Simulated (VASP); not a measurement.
# SnTe (Fm-3m) in VASP: single point with PBEsol

Aim: the single point of SnTe with PBEsol.

Program: VASP 6.6.1. These are calculated values, not measurements. Logs are shortened: lines on timing, memory, paths and dates and some standing lists are left out, and cuts for length are marked.

**1. The cell of the first run**

It takes space group Fm-3m (No. 225, cubic). Conventional cell: a = 6.288 Å, b = 6.288 Å, c = 6.288 Å, α = 90.00°, β = 90.00°, γ = 90.00°. Within 4.1 Å of Sn (site symmetry m-3m) lie 6 Te at 3.14 Å. Te (site symmetry m-3m) has 6 Sn at 3.14 Å within 4.1 Å.

**2. Single point, PBEsol (31.08 Å³/atom)**

The input, INCAR:

```
SYSTEM = SnTe
ALGO     = Normal         ! electronic algorithm
EDIFF    = 1E-6           ! SCF threshold, eV
ENCUT    = 500            ! plane-wave cutoff, eV
GGA      = PS             ! functional
GGA_COMPAT= .False.      
ISIF     = 2              ! what is computed and relaxed
ISMEAR   = 0              ! smearing method
LASPH    = .True.         ! aspherical terms in the spheres
LCHARG   = .False.        ! write CHGCAR
LREAL    = .False.        ! projectors in reciprocal space
LWAVE    = .False.        ! write WAVECAR
NBANDS   = 17             ! bands
NELM     = 120            ! most SCF steps
PREC     = Accurate       ! precision mode
SIGMA    = 0.05           ! smearing width, eV
```

The input, KPOINTS:

```
k-points
0
Gamma
  10 10 10
  0 0 0
```

The input, POSCAR:

```
SnTe
1.0
    0.0000000000      3.1439502288      3.1439502288
    3.1439502288      0.0000000000      3.1439502288
    3.1439502288      3.1439502288      0.0000000000
Sn Te
1 1
Direct
    0.5000000000      0.5000000000      0.5000000000
    0.0000000000      0.0000000000      0.0000000000
```

Potentials or basis: VASP PAW PBE potentials, release 64 (Sn_d, Te).

Run with:

```console
cat potpaw_PBE.64/Sn_d/POTCAR potpaw_PBE.64/Te/POTCAR > POTCAR
mpirun -np 1 vasp_std > vasp.out
```

OUTCAR:

```text
SYSTEM = SnTe
   EDIFF = 1E-6
   ENCUT = 500
   GGA = PS
   ISIF = 2
   ISMEAR = 0
   LASPH = .True.
   LREAL = .False.
   NELM = 120
   PREC = Accurate

 ion  position               nearest neighbor table
   1  0.500  0.500  0.500-   2 3.14   2 3.14   2 3.14   2 3.14   2 3.14   2 3.14
   2  0.000  0.000  0.000-   1 3.14   1 3.14   1 3.14   1 3.14   1 3.14   1 3.14

  LATTYP: Found a face centered cubic cell.
 ALAT       =     6.2879004576

  Lattice vectors:

 A1 = (   0.0000000000,   3.1439502288,   3.1439502288)
 A2 = (   3.1439502288,   0.0000000000,   3.1439502288)
 A3 = (   3.1439502288,   3.1439502288,   0.0000000000)

Analysis of symmetry for initial positions (statically):
=====================================================================
 Subroutine PRICEL returns:
 Original cell was already a primitive cell.

 Routine SETGRP: Setting up the symmetry group for a
 face centered cubic supercell.

 Subroutine GETGRP returns: Found 48 space group operations
 (whereof 48 operations were pure point group operations)
 out of a pool of 48 trial point group operations.

The static configuration has the point symmetry O_h .

Analysis of symmetry for dynamics (positions and initial velocities):
=====================================================================
 Subroutine PRICEL returns:
 Original cell was already a primitive cell.

 Routine SETGRP: Setting up the symmetry group for a
 face centered cubic supercell.

 Subroutine GETGRP returns: Found 48 space group operations
 (whereof 48 operations were pure point group operations)
 out of a pool of 48 trial point group operations.

The dynamic configuration has the point symmetry O_h .

 Subroutine INISYM returns: Found 48 space group operations
 (whereof 48 operations are pure point group operations),
 and found     1 'primitive' translations

----------------------------------------------------------------------------------------

                                     Primitive cell

  volume of cell :      62.1523

  direct lattice vectors                    reciprocal lattice vectors
     0.000000000  3.143950229  3.143950229    -0.159035596  0.159035596  0.159035596
     3.143950229  0.000000000  3.143950229     0.159035596 -0.159035596  0.159035596
     3.143950229  3.143950229  0.000000000     0.159035596  0.159035596 -0.159035596

  length of vectors
     4.446217053  4.446217053  4.446217053     0.275457733  0.275457733  0.275457733

  position of ions in fractional coordinates (direct lattice)
     0.500000000  0.500000000  0.500000000
     0.000000000  0.000000000  0.000000000

  ion indices of the primitive-cell ions
   primitive index   ion index
                 1           1
                 2           2

----------------------------------------------------------------------------------------

 KPOINTS: k-points

Automatic generation of k-mesh.
 Grid dimensions read from file:
 generate k-points for:   10   10   10

 Generating k-lattice:

  Cartesian coordinates                     Fractional coordinates (reciprocal lattice)
    -0.015903560  0.015903560  0.015903560     0.100000000  0.000000000  0.000000000
     0.015903560 -0.015903560  0.015903560     0.000000000  0.100000000  0.000000000
     0.015903560  0.015903560 -0.015903560     0.000000000  0.000000000  0.100000000

  Length of vectors
     0.027545773  0.027545773  0.027545773

  Shift w.r.t. Gamma in fractional coordinates (k-lattice)
     0.000000000  0.000000000  0.000000000

 Subroutine IBZKPT returns following result:
 ===========================================

 Found     47 irreducible k-points:

 Following reciprocal coordinates:
            Coordinates               Weight
  0.000000  0.000000  0.000000      1.000000
  0.100000  0.000000  0.000000      8.000000
  0.200000  0.000000  0.000000      8.000000
  0.300000  0.000000  0.000000      8.000000
  0.400000  0.000000  0.000000      8.000000
  0.500000  0.000000  0.000000      4.000000
[... 16 lines left out ...]
  0.300000  0.300000  0.000000      6.000000
  0.400000  0.300000  0.000000     24.000000
 [... further k-points ...]
   k-points           NKPTS =     47   k-points in BZ     NKDIM =     47   number of bands    NBANDS=     17
   number of dos      NEDOS =    301   number of ions     NIONS =      2
   total plane-waves  NPLWV =  32768
   dimension x,y,z NGX =    32 NGY =   32 NGZ =   32
   dimension x,y,z NGXF=    64 NGYF=   64 NGZF=   64
   ions per type =               1   1
   NGX,Y,Z   is equivalent  to a cutoff of  11.96, 11.96, 11.96 a.u.
   NGXF,Y,Z  is equivalent  to a cutoff of  23.93, 23.93, 23.93 a.u.
 SYSTEM =  SnTe
   PREC   = accura    normal or accurate (medium, high low for compatibility)
   ISTART =      0    job   : 0-new  1-cont  2-samecut
   ICHARG =      2    charge: 1-file 2-atom 10-const
   ISPIN  =      1    spin polarized calculation?
   LNONCOLLINEAR =      F non collinear calculations
   LSORBIT =      F    spin-orbit coupling
   LASPH  =      T    aspherical Exc in radial PAW
   ENCUT  =  500.0 eV  36.75 Ry    6.06 a.u.   8.11  8.11  8.11*2*pi/ulx,y,z
   NELM   =    120;   NELMIN=  2; NELMDL= -5     # of ELM steps
   EDIFF  = 0.1E-05   stopping-criterion for ELM
   LREAL  =      F    real-space projection
   EDIFFG = 0.1E-04   stopping-criterion for IOM
   NSW    =      0    number of steps for IOM
   IBRION =     -1    ionic relax: 0-MD 1-quasi-New 2-CG
   NFREE  =      0    steps in history (QN), initial steepest desc. (CG)
   ISIF   =      2    stress and relaxation
   ISYM   =      2    0-nonsym 1-usesym 2-fastsym
   POTIM  = 0.5000    time-step for ionic-motion
   TEBEG  =    0.0;   TEEND  =   0.0 temperature during run
   PSTRESS=    0.0 pullay stress
   NELECT =      20.0000    total number of electrons
   NUPDOWN=      -1.0000    fix difference up-down
   EMIN   =  10.00;   EMAX   =-10.00  energy-range for DOS
   EFERMI =   0.00;   METHOD = LEGACY
   ISMEAR =     0;   SIGMA  =   0.05  broadening in eV -4-tet -1-fermi 0-gaus
   EFERMI_NEDOS =   21; number of points for ismear=-14 and -15
   IALGO  =     38    algorithm
   IMIX   =      4    mixing-type and parameters
     AMIX     =   0.40;   BMIX     =  1.00
     AMIX_MAG =   1.60;   BMIX_MAG =  1.00
  volume/ion in A,a.u.               =      31.08       209.71
  Fermi-wavevector in a.u.,A,eV,Ry     =   1.121844  2.119978 17.123397  1.258534
  Thomas-Fermi vector in A             =   2.258500
   LORBIT       =      0    0 simple, 1 ext, 2 COOP (PROOUT), +10 PAW based schemes
   GGA     = PS    functional components
   LHFCALC =     F    Hartree Fock is set to
   AEXX    =    0.0000 exact exchange contribution
   IVDW    =     0    specifies the selected vdW correction
   LEPSILON=     F    determine dielectric tensor
   LRPA    =     F    only Hartree local field effects (RPA)
 non-spin polarized calculation
 Gauss-broadening in eV      SIGMA  =   0.05
  energy-cutoff  :      500.00
  volume of cell :       62.15
 maximum number of plane-waves:      1596
   NGX = 17   NGY = 17   NGZ = 17

 number of electron      20.0000012 magnetization

 Free energy of the ion-electron system (eV)
  ---------------------------------------------------
  ext. energy  EPLUGINS =         0.00000000
  ---------------------------------------------------
  free energy    TOTEN  =        -8.33894274 eV

  energy without entropy =       -8.33892614  energy(sigma->0) =       -8.33893444

 E-fermi :   6.9126     XC(G=0):  -9.6823

 val. band max:        6.8318449059   @ k =   0.5000   0.0000   0.0000
 cond. band min:       6.9933873847   @ k =   0.5000   0.0000   0.0000
 fundamental gap:      0.1615424789
 Fermi energy:         6.9126161446

 k-point     1 :       0.0000    0.0000    0.0000
  band No.  band energies     occupation
      1     -14.8977      2.00000
      2     -14.8977      2.00000
      3     -14.8904      2.00000
      4     -14.8904      2.00000
      5     -14.8904      2.00000
      6      -5.9823      2.00000
[... 9 lines left out ...]
     16      11.5908      0.00000
     17      13.5571      0.00000

 k-point     2 :       0.1000    0.0000    0.0000
  band No.  band energies     occupation
      1     -14.8981      2.00000
      2     -14.8981      2.00000
      3     -14.8902      2.00000
      4     -14.8898      2.00000
      5     -14.8898      2.00000
      6      -5.8966      2.00000
[... 9 lines left out ...]
     16      11.8028      0.00000
     17      14.3175      0.00000

 k-point     3 :       0.2000    0.0000    0.0000
  band No.  band energies     occupation
      1     -14.8993      2.00000
      2     -14.8993      2.00000
      3     -14.8898      2.00000
      4     -14.8881      2.00000
      5     -14.8881      2.00000
      6      -5.6487      2.00000
[... 9 lines left out ...]
     16      12.3904      0.00000
     17      15.8540      0.00000

 k-point     4 :       0.3000    0.0000    0.0000
  band No.  band energies     occupation
      1     -14.9011      2.00000
      2     -14.9011      2.00000
      3     -14.8893      2.00000
      4     -14.8858      2.00000
      5     -14.8858      2.00000
      6      -5.2747      2.00000
[... 9 lines left out ...]
     16      13.3146      0.00000
     17      17.6011      0.00000

 k-point     5 :       0.4000    0.0000    0.0000
  band No.  band energies     occupation
      1     -14.9026      2.00000
      2     -14.9026      2.00000
      3     -14.8889      2.00000
      4     -14.8839      2.00000
      5     -14.8839      2.00000
      6      -4.8747      2.00000
[... 9 lines left out ...]
     16      14.5306      0.00000
     17      16.8191      0.00000

 k-point     6 :       0.5000    0.0000    0.0000
  band No.  band energies     occupation
      1     -14.9031      2.00000
      2     -14.9031      2.00000
      3     -14.8888      2.00000
      4     -14.8831      2.00000
      5     -14.8831      2.00000
      6      -4.6787      2.00000
[... 9 lines left out ...]
     16      15.7308      0.00000
     17      15.7308      0.00000

 k-point     7 :       0.1000    0.1000    0.0000
  band No.  band energies     occupation
      1     -14.8992      2.00000
      2     -14.8972      2.00000
      3     -14.8908      2.00000
      4     -14.8893      2.00000
      5     -14.8893      2.00000
      6      -5.8682      2.00000
[... 9 lines left out ...]
     16      12.1709      0.00000
     17      13.8657      0.00000

 k-point     8 :       0.2000    0.1000    0.0000
  band No.  band energies     occupation
      1     -14.9009      2.00000
      2     -14.8974      2.00000
      3     -14.8908      2.00000
      4     -14.8881      2.00000
      5     -14.8878      2.00000
      6      -5.6747      2.00000
[... 9 lines left out ...]
     16      12.8233      0.00000
     17      14.6442      0.00000
[... 203 lines left out ...]
      1     -14.9073      2.00000
      2     -14.8993      2.00000
      3     -14.8890      2.00000
      4     -14.8838      2.00000
      5     -14.8819      2.00000
      6      -4.5925      2.00000
[... 9 lines left out ...]
     16      15.8801      0.00000
     17      16.5494      0.00000

 k-point    20 :      -0.4000    0.2000    0.0000
  band No.  band energies     occupation
      1     -14.9058      2.00000
      2     -14.9008      2.00000
      3     -14.8874      2.00000
      4     -14.8844      2.00000
      5     -14.8826      2.00000
      6      -4.5354      2.00000
[... 9 lines left out ...]
     16      14.4828      0.00000
     17      17.3393      0.00000

 k-point    21 :      -0.3000    0.2000    0.0000
  band No.  band energies     occupation
      1     -14.9035      2.00000
      2     -14.9017      2.00000
      3     -14.8875      2.00000
      4     -14.8847      2.00000
      5     -14.8844      2.00000
      6      -4.7880      2.00000
[... 9 lines left out ...]
     16      14.8736      0.00000
     17      16.2174      0.00000

 k-point    22 :      -0.2000    0.2000    0.0000
  band No.  band energies     occupation
      1     -14.9017      2.00000
      2     -14.9010      2.00000
      3     -14.8887      2.00000
      4     -14.8863      2.00000
      5     -14.8850      2.00000
      6      -5.1536      2.00000
[... 9 lines left out ...]
     16      14.9619      0.00000
     17      15.3920      0.00000

 k-point    23 :       0.3000    0.3000    0.0000
  band No.  band energies     occupation
      1     -14.9092      2.00000
      2     -14.8944      2.00000
      3     -14.8931      2.00000
      4     -14.8831      2.00000
      5     -14.8831      2.00000
      6      -5.0604      2.00000
[... 9 lines left out ...]
     16      15.4425      0.00000
     17      15.4502      0.00000

 k-point    24 :       0.4000    0.3000    0.0000
  band No.  band energies     occupation
      1     -14.9113      2.00000
      2     -14.8945      2.00000
      3     -14.8930      2.00000
      4     -14.8818      2.00000
      5     -14.8814      2.00000
      6      -4.7723      2.00000
[... 9 lines left out ...]
     16      16.0810      0.00000
     17      16.5361      0.00000

 [... further k-points ...]

------------------------ aborting loop because EDIFF is reached ----------------------------------------

  FORCE on cell =-STRESS in cart. coord.  units (eV):
  Direction    XX          YY          ZZ          XY          YZ          ZX
  --------------------------------------------------------------------------------------
  -------------------------------------------------------------------------------------
  Total       -0.0057703     -0.0057703     -0.0057703      0.0000000      0.0000000      0.0000000
  in kB       -0.1487471     -0.1487471     -0.1487471      0.0000000      0.0000000      0.0000000
  external PRESSURE =      -0.1487471 kB  Pullay stress =       0.0000000 kB

 VOLUME and BASIS-vectors are now :
 -----------------------------------------------------------------------------
  energy-cutoff  :      500.00
  volume of cell :       62.15
      direct lattice vectors                 reciprocal lattice vectors
     0.000000000  3.143950229  3.143950229    -0.159035596  0.159035596  0.159035596
     3.143950229  0.000000000  3.143950229     0.159035596 -0.159035596  0.159035596
     3.143950229  3.143950229  0.000000000     0.159035596  0.159035596 -0.159035596

 POSITION                                       TOTAL-FORCE (eV/Angst)
 -----------------------------------------------------------------------------------
      3.14395      3.14395      3.14395        -0.000000     -0.000000     -0.000000
      0.00000      0.00000      0.00000         0.000000      0.000000      0.000000
 -----------------------------------------------------------------------------------
    total drift:                                0.000000     -0.000000      0.000000

  FREE ENERGIE OF THE ION-ELECTRON SYSTEM (eV)
  ---------------------------------------------------
  free  energy   TOTEN  =        -8.3389427379 eV

  energy  without entropy=       -8.3389261362  energy(sigma->0) =       -8.33893444
```

Run time: 26 s. Hardware: 1 thread of Intel Xeon 8481C, shared host; peak memory 0.2 GiB.

What came out:

| Item | Value |
| --- | --- |
| Free energy | -8.3389 eV |
| Pressure | 0.0 GPa |
| Band gap on the k mesh | 0.16 eV |

Levels at points of the mesh, in eV from the valence-band top:
```csv
k point,band 8,band 9,band 10,band 11,band 12,band 13
"(0.00, 0.00, 0.00)",-2.10,-2.10,-2.10,3.40,3.40,3.40
"(0.50, 0.00, 0.00)",-1.76,-1.76,0.00,0.16,0.39,0.39
"(0.50, 0.50, 0.00)",-5.59,-3.72,-3.72,2.13,5.00,5.00
```

Caveat: semilocal functionals underestimate gaps, and a narrow one can read as zero; the PAW data sets were made with another functional, which shifts forces and pressure a little; spin-orbit coupling is left out, which moves the levels of the heavy elements. A k mesh can miss the band edges.
